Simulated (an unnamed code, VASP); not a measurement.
Two plane-wave programs on Al2Pt

File INCAR:

```
SYSTEM = Al2Pt
  ALGO = Normal
  EDIFF = 1E-7
  EDIFFG = -0.08
  ENCUT = 500
  GGA = PE
  GGA_COMPAT = .FALSE.
  IBRION = 2
  ISIF = 3
  ISMEAR = 0
  LASPH = .TRUE.
  LCHARG = .FALSE.
  LREAL = .FALSE.
  LWAVE = .FALSE.
  NELM = 120
  NELMIN = 4
  NSW = 36
  PREC = Accurate
  SIGMA = 0.2
```

The input KPOINTS:

```
k-points
0
G
  4 4 3
  0 0 0
```

The input POSCAR:

```
Al2Pt
1.0
    4.3597037700      0.0000000000      0.0000000000
   -2.1798518800      3.7756142200      0.0000000000
    0.0000000000      0.0000000000      6.8064060900
Al Pt
4 2
Direct
    0.0000000000      0.0000000000      0.0000000000
    0.5000000000      0.0000000000      0.0000000000
    0.0000000000      0.5000000000      0.0000000000
    0.5000000000      0.5000000000      0.0000000000
    0.0000000000      0.0000000000      0.6505004800
    0.0000000000      0.0000000000      0.3494995200
```

Input for the unnamed code:

```yaml
crystal:
  lattice:
    - [4.35970377, 0.0, 0.0]
    - [-2.17985188, 3.77561422, 0.0]
    - [0.0, 0.0, 6.80640609]
  atoms:
    - { symbol: Al, position: [0.0, 0.0, 0.0] }
    - { symbol: Al, position: [0.5, 0.0, 0.0] }
    - { symbol: Al, position: [0.0, 0.5, 0.0] }
    - { symbol: Al, position: [0.5, 0.5, 0.0] }
    - { symbol: Pt, position: [0.0, 0.0, 0.65050048] }
    - { symbol: Pt, position: [0.0, 0.0, 0.34949952] }
basis:
  ecutwfc: 420
kpoints:
  mp_grid: { grid: [4, 4, 3] }
hamiltonian:
  xc: pbe
scf:
  occupations: { method: gaussian, width: 0.2 }
  lower_state_search: "off"
output:
  forces: true
  stress: true
  eigenvalues: true
relax:
  adjacent_minimum: "off"
  f_tol: 0.08
  max_steps: 16
  cell: { stress_tol: 0.8 }
```

Alike in both runs: task relaxation of cell and atoms; functional PBE; k mesh 4 × 4 × 3; occupations gaussian, width 0.2 eV; no spin polarisation.

```csv
,VASP,unnamed code
version,VASP 6.6.1,unnamed code
potentials or method,"VASP PAW PBE potentials, release 64 (Al, Pt)","scalar-relativistic, plane waves, PAW"
plane-wave cutoff (eV),500,420
valence electrons in the cell,32,48
```

The unnamed code gave:

```
gap on the k mesh at the Fermi level, each at its own relaxed structure (eV)  : none
relaxed volume (Å³/atom)                                                      : 28.93
relaxed length of the cell vector where the two differ most in proportion (Å) : 7.019
```

Question: Estimate VASP's values.

Answer: gap on the k mesh at the Fermi level, each at its own relaxed structure (eV): none; relaxed volume (Å³/atom): 28.90; relaxed length of the cell vector where the two differ most in proportion (Å): 7.027.

A gap of «none» marks a metal or a gap that the smearing closes. VASP's potentials hold 32 valence electrons a cell and the unnamed code's 48, so a difference there can come from the potentials and not from the codes.

The k mesh is coarse, so the values compare programs but aren't converged. Spin-orbit coupling is off throughout. Noted on VASP's run: the volume moved by over 15 %.

Run times:

|  | unnamed code | VASP |
| --- | --- | --- |
| wall time | 8.5 s | not given |
| run on | 1 thread | 1 core |
| processor | AMD EPYC 9R45 (Zen 5) | Intel Xeon 8259CL |
| launch command | `dft run input.yaml --threads 1 --pin off --max-ram 2560MiB --backend cpu --events-out ev --progress --plain --runs-dir out` | `mpirun -np 1 vasp_std > vasp.out` |

Each run was timed once on a shared host, so it is rough. The unnamed code's time covers its whole relaxation, of 10 steps. The unnamed code was a development build. These times show the scale of the cost.
